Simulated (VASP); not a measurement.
Rh: single point with PBE

Rh:

```xyz
1
Lattice="-1.5479 1.5479 1.5479 1.5479 -1.5479 1.5479 1.5479 1.5479 -1.5479" Properties=species:S:1:pos:R:3 pbc="T T T"
Rh    0.0000    0.0000    0.0000
```

This cell differs from its parent crystal: volume scaled by 1.025.

```
Program             : VASP 6.6.1
Task                : single point
Functional          : PBE
Potentials or basis : VASP PAW PBE potentials, release 64 (Rh_pv)
Cutoff              : 520 eV
k mesh              : 16 × 16 × 16
Occupations         : fermi-dirac, width 0.05 eV
Spin                : no spin polarisation
```

```
Pressure : -5.4 GPa
```

Levels at points of the mesh, in eV from the Fermi level:
```csv
k point,band 3,band 4,band 5,band 6,band 7,band 8,band 9,band 10,band 11,band 12
"(0.00, 0.00, 0.00)",-45.93,-7.23,-2.63,-2.63,-2.63,-0.39,-0.39,18.40,18.40,18.40
"(0.50, 0.00, 0.00)",-45.93,-5.33,-4.02,-0.46,-0.09,1.38,1.47,8.76,14.52,17.88
"(0.50, 0.50, 0.50)",-46.35,-5.29,-5.29,1.01,1.01,1.01,9.22,9.22,9.22,18.37
```

It took 45 s on 1 thread of AMD EPYC 7R13, with other jobs on the host, peak memory 0.11 GiB.
